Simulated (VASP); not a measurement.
# Ca2Si3N3 (R32) in VASP: a series of runs, part 2 of 2

VASP 6.6.1. Earlier steps stand in the parts before.

### Step 3. Relaxation of shape and atoms at fixed volume, PBE (16.52 Å³/atom)

This run uses another cell than the first one, of 16.52 Å³/atom.

Input file INCAR:

```
PREC     = Accurate       # precision mode
ENCUT    = 600            # plane-wave cutoff, eV
EDIFF    = 1E-6           # SCF threshold, eV
ISMEAR   = 0              # smearing method
SIGMA    = 0.1            # smearing width, eV
LREAL    = False          # projectors in reciprocal space
LASPH    = True           # aspherical terms in the spheres
NELM     = 100            # most SCF steps
ALGO     = Fast           # electronic algorithm
ISIF     = 4              # what is computed and relaxed
LWAVE    = False          # write WAVECAR
LCHARG   = False          # write CHGCAR
GGA      = PE             # functional
IBRION   = 2              # ionic algorithm
NSW      = 50             # ionic steps
EDIFFG   = -0.01          # ionic threshold
```

Input file KPOINTS:

```
regular mesh
0
Gamma
  6 6 6
```

Input file POSCAR:

```
Ca2Si3N3
1.0
    3.6355755840      2.0990005421      2.8855809307
   -3.6355755840      2.0990005421      2.8855809307
    0.0000000000     -4.1980010842      2.8855809307
Ca Si N
2 3 3
Direct
    0.8173921411      0.8173921411      0.8173921411
    0.1826078589      0.1826078589      0.1826078589
    0.3073705677      0.5000000000      0.6926294323
    0.6926294323      0.3073705677      0.5000000000
    0.5000000000      0.6926294323      0.3073705677
    0.6850953042      0.0000000000      0.3149046958
    0.3149046958      0.6850953042      0.0000000000
    0.0000000000      0.3149046958      0.6850953042
```

Potentials or basis: VASP PAW PBE potentials, release 64 (Ca_sv, Si, N).

On the command line:

```
$ cat potpaw_PBE.64/Ca_sv/POTCAR potpaw_PBE.64/Si/POTCAR potpaw_PBE.64/N/POTCAR > POTCAR
$ mpirun -np 1 vasp_std > vasp.out
```

OUTCAR:

```text
PREC = Accurate
   ENCUT = 600
   EDIFF = 1E-6
   ISMEAR = 0
   LREAL = False
   LASPH = True
   NELM = 100
   ISIF = 4
   GGA = PE
   IBRION = 2
   NSW = 50
   EDIFFG = -0.01

 ion  position               nearest neighbor table
   1  0.817  0.817  0.817-   3 3.07   4 3.07   5 3.07   4 3.08   5 3.08   3 3.08   2 3.16
   2  0.183  0.183  0.183-   5 3.07   4 3.07   3 3.07   4 3.08   3 3.08   5 3.08   1 3.16
   3  0.307  0.500  0.693-   7 1.81   8 1.81   4 2.43   5 2.43   1 3.07   2 3.07   2 3.08   1 3.08

   4  0.693  0.307  0.500-   6 1.81   8 1.81   3 2.43   5 2.43   1 3.07   2 3.07   1 3.08   2 3.08

   5  0.500  0.693  0.307-   7 1.81   6 1.81   4 2.43   3 2.43   2 3.07   1 3.07   1 3.08   2 3.08

   6  0.685  0.000  0.315-   4 1.81   5 1.81
   7  0.315  0.685  0.000-   3 1.81   5 1.81
   8  0.000  0.315  0.685-   4 1.81   3 1.81

  LATTYP: Found a trigonal (rhomboedric) cell.
 ALAT       =     5.0940936790
 COS(alpha) =    -0.0186910659
[... 455 lines left out ...]

  energy without entropy =      -49.41886597  energy(sigma->0) =      -49.42870511

 E-fermi :   5.8498     XC(G=0):  -9.6554

 val. band max:        5.8399083194   @ k =   0.5000   0.3333   0.1667
 cond. band min:       5.8591593782   @ k =  -0.3333   0.5000   0.1667
 fundamental gap:      0.0192510588
 Fermi energy:         5.8497721197

 k-point     1 :       0.0000    0.0000    0.0000
  band No.  band energies     occupation
      1     -36.0386      2.00000
      2     -36.0065      2.00000
      3     -17.1824      2.00000
      4     -17.0754      2.00000
      5     -17.0754      2.00000
      6     -17.0640      2.00000
[... 733 lines left out ...]
     27       7.9389      0.00000
     28       8.0637      0.00000

 [... further k-points ...]

------------------------ aborting loop because EDIFF is reached ----------------------------------------

  FORCE on cell =-STRESS in cart. coord.  units (eV):
  Direction    XX          YY          ZZ          XY          YZ          ZX
  --------------------------------------------------------------------------------------
  -------------------------------------------------------------------------------------
  Total       -5.3264512     -5.3264512     -5.3198741      0.0000000     -0.0000000      0.0000000
  in kB      -64.5919352    -64.5919352    -64.5121767      0.0000000     -0.0000000      0.0000000
  external PRESSURE =     -64.5653490 kB  Pullay stress =       0.0000000 kB
[... 23 lines left out ...]
  FREE ENERGIE OF THE ION-ELECTRON SYSTEM (eV)
  ---------------------------------------------------
  free  energy   TOTEN  =       -49.4385442459 eV

  energy  without entropy=      -49.4188659686  energy(sigma->0) =      -49.42870511

 reached required accuracy - stopping structural energy minimisation
```

OSZICAR:

```text
N       E                     dE             d eps       ncg     rms          rms(c)
DAV:   1     0.409937657367E+03    0.40994E+03   -0.24244E+04  1792   0.172E+03
DAV:   2    -0.173732260778E+02   -0.42731E+03   -0.41898E+03  2212   0.423E+02
DAV:   3    -0.540361449651E+02   -0.36663E+02   -0.36256E+02  2816   0.111E+02
DAV:   4    -0.555619638767E+02   -0.15258E+01   -0.15152E+01  2744   0.216E+01
[... 74 lines left out ...]
DAV:   1    -0.494385290346E+02   -0.16767E-04   -0.22016E-02  2048   0.102E+00    0.333E-02
RMM:   2    -0.494385460751E+02   -0.17040E-04   -0.37169E-04  1970   0.133E-01    0.178E-02
RMM:   3    -0.494385431775E+02    0.28975E-05   -0.78599E-05  2310   0.597E-02    0.687E-03
RMM:   4    -0.494385439771E+02   -0.79954E-06   -0.20381E-05  2437   0.254E-02    0.291E-03
RMM:   5    -0.494385442459E+02   -0.26881E-06   -0.52651E-06  1706   0.116E-02
   7 F= -.49438544E+02 E0= -.49428705E+02  d E =-.194529E-02
```

CONTCAR:

```text
Ca2Si3N3
   1.00000000000000
     3.6446453664337586    2.1042369834214458    2.8712371335457672
    -3.6446453664337586    2.1042369834214458    2.8712371335457672
    -0.0000000000000000   -4.2084739668428917    2.8712371335457672
  Ca              Si              N
     2     3     3
Direct
     0.8151057063129395    0.8151057063129395    0.8151057063129395
     0.1848942936870604    0.1848942936870604    0.1848942936870604
     0.3077660393914054    0.5000000000000007    0.6922339606085939
     0.6922339606085952    0.3077660393914046    0.5000000000000000
     0.4999999999999992    0.6922339606085945    0.3077660393914061
     0.6792887927002342    0.9999999999999978    0.3207112072997682
     0.3207112072997638    0.6792887927002363    0.0000000000000000
     0.0000000000000022    0.3207112072997659    0.6792887927002320

  0.00000000E+00  0.00000000E+00  0.00000000E+00
  0.00000000E+00  0.00000000E+00  0.00000000E+00
  0.00000000E+00  0.00000000E+00  0.00000000E+00
  0.00000000E+00  0.00000000E+00  0.00000000E+00
  0.00000000E+00  0.00000000E+00  0.00000000E+00
  0.00000000E+00  0.00000000E+00  0.00000000E+00
  0.00000000E+00  0.00000000E+00  0.00000000E+00
  0.00000000E+00  0.00000000E+00  0.00000000E+00
```

Run time: 16 min. Hardware: 1 thread of Oxide Virtual Turin-like, shared host; peak memory 0.33 GiB.

Results:

```yaml
Free_energy: -49.4385 eV
Energy_gained_by_relaxing: 2.2 meV/atom
Ionic_steps: 7
Pressure_after_relaxing: -6.5 GPa
Largest_force_after_relaxing: 0.006 eV/Å
Band_gap_on_the_k_mesh: zero (an odd number of electrons rules out a gap without spin polarisation)
```

Forces in eV/Å, atoms in the order of the input:
```
Ca   0.000  0.000 -0.006
Ca   0.000  0.000  0.006
Si   0.000 -0.001  0.000
Si   0.001  0.000  0.000
Si   0.000  0.001  0.000
N    0.001  0.002  0.000
N   -0.002  0.000  0.000
N    0.001 -0.002  0.000
```

The path:
| step | energy change (eV) | largest force (eV/Å) | pressure (GPa) | volume (Å³) |
| --- | --- | --- | --- | --- |
| 1 | 0.0000 | 0.2071 | -7.58 | 132.12 |
| 2 | -0.0095 | 0.1174 | -6.93 | 132.12 |
| 3 | -0.0095 | 0.1066 | -6.96 | 132.12 |
| 4 | -0.0128 | 0.0904 | -6.84 | 132.12 |
| 5 | -0.0157 | 0.0988 | -6.58 | 132.12 |
| 6 | -0.0176 | 0.0124 | -6.47 | 132.12 |
| 7 | -0.0177 | 0.0064 | -6.46 | 132.12 |

Final structure:
```
CELL_PARAMETERS angstrom
3.64465 2.10424 2.87124
-3.64465 2.10424 2.87124
0.00000 -4.20847 2.87124
ATOMIC_POSITIONS crystal
Ca 0.81511 0.81511 0.81511
Ca 0.18489 0.18489 0.18489
Si 0.30777 0.50000 0.69223
Si 0.69223 0.30777 0.50000
Si 0.50000 0.69223 0.30777
N 0.67929 0.00000 0.32071
N 0.32071 0.67929 0.00000
N 0.00000 0.32071 0.67929
```

Levels at points of the mesh, in eV from the Fermi level:
| k point | band 20 | band 21 | band 22 | band 23 | band 24 | band 25 | band 26 | band 27 | band 28 |
| --- | --- | --- | --- | --- | --- | --- | --- | --- | --- |
| (0.00, 0.00, 0.00) | -3.60 | -2.51 | -2.29 | -2.29 | -0.04 | 0.39 | 1.92 | 2.35 | 2.35 |
| (0.50, 0.00, 0.00) | -3.68 | -3.30 | -2.22 | -1.56 | -0.27 | 0.74 | 2.06 | 2.26 | 2.56 |
| (0.50, 0.50, 0.00) | -3.55 | -2.90 | -1.69 | -1.41 | -0.06 | 0.91 | 1.62 | 1.97 | 2.28 |
| (0.50, 0.50, 0.50) | -3.10 | -3.10 | -1.04 | -1.04 | -0.55 | 1.16 | 1.16 | 2.06 | 2.15 |

Caveat: an odd number of electrons without spin polarisation forces a metal; a magnetic or distorted state may lie lower.

The gap in the log of VASP goes by the Fermi energy; the results here count the filled bands.